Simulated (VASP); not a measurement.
# YAl3N4 (Cm) in VASP: single point with PBEsol

Aim: the single point of YAl3N4 with PBEsol.

Program: VASP 6.6.1. These are calculated values, not measurements. Logs are shortened: lines on timing, memory, paths and dates and some standing lists are left out, and cuts for length are marked.

### 1 The cell of the first run

The structure is monoclinic, space group Cm (No. 8). The conventional cell has a = 11.816 Å, b = 3.274 Å, c = 5.736 Å, α = 90.00°, β = 118.59°, γ = 90.00°. Y (site symmetry m) has 4 N at 2.12 to 2.20 Å within 2.8 Å. Al (site symmetry m) has 4 N at 1.86 to 2.02 Å within 2.5 Å. Within 2.5 Å of Al (site symmetry m) lie 4 N at 1.86 to 2.00 Å. Al (site symmetry m) has 4 N at 1.92 to 2.05 Å within 2.5 Å. N (site symmetry m) has 3 Al at 1.93 to 1.95 Å and 1 Y at 2.20 Å within 2.6 Å. N (site symmetry m) has 4 Al at 2.00 to 2.05 Å within 2.6 Å. N (site symmetry m) has 2 Al at 1.86 Å and 2 Y at 2.12 Å within 2.5 Å. N (site symmetry m) has 3 Al at 1.91 to 1.92 Å and 1 Y at 2.19 Å within 2.5 Å.

### 2 Single point, PBEsol

File INCAR:

```
SYSTEM = YAl3N4
ALGO = Normal
EDIFF = 1E-6
ENCUT = 600
GGA = PS
GGA_COMPAT = .False.
ISIF = 2
ISMEAR = 0
LASPH = .True.
LCHARG = .True.
LELF = .True.
LREAL = .False.
LVHAR = .True.
LWAVE = .False.
NBANDS = 30
NELM = 120
PREC = Accurate
SIGMA = 0.02
```

File KPOINTS:

```
k-points
0
Gamma
  10 6 10
  0 0 0
```

File POSCAR:

```
YAl3N4
1.0
   -3.2735965193      0.0000000000      0.0000000000
    0.0000000000      5.7360784966      0.0222478779
    1.6367982597     -2.8883776073     -5.1985472533
Y Al N
1 3 4
Direct
    0.0048918644      0.3307999038      0.0097837289
    0.5016555170      0.8395219663      0.0033110340
    0.7557817568      0.4182570703      0.5115635135
    0.2407149910      0.9162709318      0.4814299819
    0.7924826861      0.1212822391      0.5849653721
    0.3071993913      0.6471092897      0.6143987826
    0.5768275102      0.2092211052      0.1536550203
    0.0564462833      0.7535374938      0.1128925666
```

Potentials or basis: VASP PAW PBE potentials, release 64 (Y_sv, Al, N).

The run is started by

```sh
cat potpaw_PBE.64/Y_sv/POTCAR potpaw_PBE.64/Al/POTCAR potpaw_PBE.64/N/POTCAR > POTCAR
mpirun -np 1 vasp_std > vasp.out
```

OUTCAR:

```text
SYSTEM = YAl3N4
   EDIFF = 1E-6
   ENCUT = 600
   GGA = PS
   ISIF = 2
   ISMEAR = 0
   LASPH = .True.
   LREAL = .False.
   NELM = 120
   PREC = Accurate

 ion  position               nearest neighbor table
   1  0.005  0.331  0.010-   7 2.12   7 2.12   8 2.19   5 2.20   4 3.15   3 3.22   3 3.22   3 3.24
                             2 3.24   2 3.24   4 3.30   4 3.30   2 3.36   2 3.36
   2  0.502  0.840  0.003-   7 1.86   8 1.91   8 1.91   6 2.02   4 3.12   4 3.12   3 3.19   3 3.19
                             3 3.22   1 3.24   1 3.24   4 3.34   1 3.36   1 3.36
   3  0.756  0.418  0.512-   7 1.86   5 1.95   6 2.00   6 2.00   2 3.19   2 3.19   2 3.22   1 3.22
                             1 3.22   1 3.24   4 3.24   4 3.24
   4  0.241  0.916  0.481-   8 1.92   5 1.93   5 1.93   6 2.05   2 3.12   2 3.12   1 3.15   3 3.24
                             3 3.24   1 3.30   1 3.30   2 3.34
   5  0.792  0.121  0.585-   4 1.93   4 1.93   3 1.95   1 2.20
   6  0.307  0.647  0.614-   3 2.00   3 2.00   2 2.02   4 2.05
   7  0.577  0.209  0.154-   2 1.86   3 1.86   1 2.12   1 2.12
   8  0.056  0.754  0.113-   2 1.91   2 1.91   4 1.92   1 2.19

  LATTYP: Found a base centered monoclinic cell.
 ALAT       =    11.8158326966
 B/A-ratio  =     0.2770516986
 C/A-ratio  =     0.4854606348
 COS(beta)  =    -0.4786125477

  Lattice vectors:

 A1 = (  -1.6367982597,  -2.8477008893,   5.1762993754)
 A2 = (   1.6367982596,  -2.8477008893,   5.1762993754)
 A3 = (   0.0000000000,   5.7360784966,   0.0222478779)

Analysis of symmetry for initial positions (statically):
=====================================================================
 Subroutine PRICEL returns:
 Original cell was already a primitive cell.

 Routine SETGRP: Setting up the symmetry group for a
 base centered monoclinic supercell.

 Subroutine GETGRP returns: Found  2 space group operations
 (whereof  2 operations were pure point group operations)
 out of a pool of  4 trial point group operations.

The static configuration has the point symmetry C_1h.

Analysis of symmetry for dynamics (positions and initial velocities):
=====================================================================
 Subroutine PRICEL returns:
 Original cell was already a primitive cell.

 Routine SETGRP: Setting up the symmetry group for a
 base centered monoclinic supercell.

 Subroutine GETGRP returns: Found  2 space group operations
 (whereof  2 operations were pure point group operations)
 out of a pool of  4 trial point group operations.

The dynamic configuration has the point symmetry C_1h.

[... 118 lines left out ...]
   POTIM  = 0.5000    time-step for ionic-motion
   TEBEG  =    0.0;   TEEND  =   0.0 temperature during run
   PSTRESS=    0.0 pullay stress
   NELECT =      40.0000    total number of electrons
   NUPDOWN=      -1.0000    fix difference up-down
   EMIN   =  10.00;   EMAX   =-10.00  energy-range for DOS
   EFERMI =   0.00;   METHOD = LEGACY
   ISMEAR =     0;   SIGMA  =   0.02  broadening in eV -4-tet -1-fermi 0-gaus
   EFERMI_NEDOS =   21; number of points for ismear=-14 and -15
   IALGO  =     38    algorithm
   IMIX   =      4    mixing-type and parameters
     AMIX     =   0.40;   BMIX     =  1.00
     AMIX_MAG =   1.60;   BMIX_MAG =  1.00
  volume/ion in A,a.u.               =      12.18        82.17
  Fermi-wavevector in a.u.,A,eV,Ry     =   1.216839  2.299492 20.146102  1.480697
  Thomas-Fermi vector in A             =   2.352179
   LORBIT       =      0    0 simple, 1 ext, 2 COOP (PROOUT), +10 PAW based schemes
   GGA     = PS    functional components
   LHFCALC =     F    Hartree Fock is set to
   AEXX    =    0.0000 exact exchange contribution
   IVDW    =     0    specifies the selected vdW correction
   LEPSILON=     F    determine dielectric tensor
   LRPA    =     F    only Hartree local field effects (RPA)
 non-spin polarized calculation
 Gauss-broadening in eV      SIGMA  =   0.02
  energy-cutoff  :      600.00
  volume of cell :       97.41
 maximum number of plane-waves:      3283
 NGX is ok and might be reduce to    28

 number of electron      40.0000001 magnetization

 Free energy of the ion-electron system (eV)
  ---------------------------------------------------
  ext. energy  EPLUGINS =         0.00000000
  ---------------------------------------------------
  free energy    TOTEN  =       -64.07275967 eV

  energy without entropy =      -64.07275967  energy(sigma->0) =      -64.07275967

 E-fermi :   5.2243     XC(G=0): -10.8666

 val. band max:        5.0320963853   @ k =   0.5000   0.5000   0.0000
 cond. band min:       7.4366690266   @ k =   0.0000   0.0000   0.0000
 fundamental gap:      2.4045726413
 Fermi energy:         5.2243215518

 k-point     1 :       0.0000    0.0000    0.0000
  band No.  band energies     occupation
      1     -34.5926      2.00000
      2     -15.2019      2.00000
      3     -15.0709      2.00000
      4     -14.5655      2.00000
      5      -9.5292      2.00000
      6      -7.8331      2.00000
[... 781 lines left out ...]
     29      13.6729      0.00000
     30      14.0116      0.00000

 [... further k-points ...]

------------------------ aborting loop because EDIFF is reached ----------------------------------------

  FORCE on cell =-STRESS in cart. coord.  units (eV):
  Direction    XX          YY          ZZ          XY          YZ          ZX
  --------------------------------------------------------------------------------------
  -------------------------------------------------------------------------------------
  Total       -0.1250084     -0.1216356     -0.1030416      0.0000000     -0.0116419      0.0000000
  in kB       -2.0561959     -2.0007180     -1.6948760      0.0000000     -0.1914908      0.0000000
  external PRESSURE =      -1.9172633 kB  Pullay stress =       0.0000000 kB

 VOLUME and BASIS-vectors are now :
 -----------------------------------------------------------------------------
  energy-cutoff  :      600.00
  volume of cell :       97.41
      direct lattice vectors                 reciprocal lattice vectors
    -3.273596519  0.000000000  0.000000000    -0.305474421  0.000373851 -0.096388433
     0.000000000  5.736078497  0.022247878     0.000000000  0.174711634 -0.097071960
     1.636798260 -2.888377607 -5.198547253     0.000000000  0.000747702 -0.192776866

 POSITION                                       TOTAL-FORCE (eV/Angst)
 -----------------------------------------------------------------------------------
      0.00000      1.86924     -0.04350        -0.000000      0.010839      0.009766
     -1.63680      4.80600      0.00147        -0.000000     -0.006329      0.009990
     -1.63680      0.92157     -2.65008         0.000000      0.005930     -0.010227
     -0.00000      3.86525     -2.48235         0.000000     -0.007806     -0.008653
     -1.63680     -0.99392     -3.03827         0.000000     -0.000677     -0.014616
      0.00000      1.93725     -3.17958         0.000000      0.001382     -0.005151
     -1.63680      0.75629     -0.79413        -0.000000      0.009245      0.009705
      0.00000      3.99627     -0.57011        -0.000000     -0.012584      0.009186
 -----------------------------------------------------------------------------------
    total drift:                                0.000008     -0.000356     -0.000599

  FREE ENERGIE OF THE ION-ELECTRON SYSTEM (eV)
  ---------------------------------------------------
  free  energy   TOTEN  =       -64.0727596662 eV

  energy  without entropy=      -64.0727596662  energy(sigma->0) =      -64.07275967
```

Wall time 18 min (1 thread of Intel Xeon 8259CL, shared host); peak memory 0.69 GiB.

What came out:

```
Free energy            : -64.0728 eV
Pressure               : -0.2 GPa
Largest force          : 0.016 eV/Å
Band gap on the k mesh : 2.40 eV (least direct gap 2.99 eV)
```

Forces on the atoms (eV/Å):
```
Y    0.000  0.011  0.010
Al   0.000 -0.006  0.010
Al   0.000  0.006 -0.010
Al   0.000 -0.008 -0.009
N    0.000 -0.001 -0.015
N    0.000  0.001 -0.005
N    0.000  0.009  0.010
N    0.000 -0.013  0.009
```

Caveat: the PAW data sets were made with another functional, which shifts forces and pressure a little. A k mesh can miss the band edges.
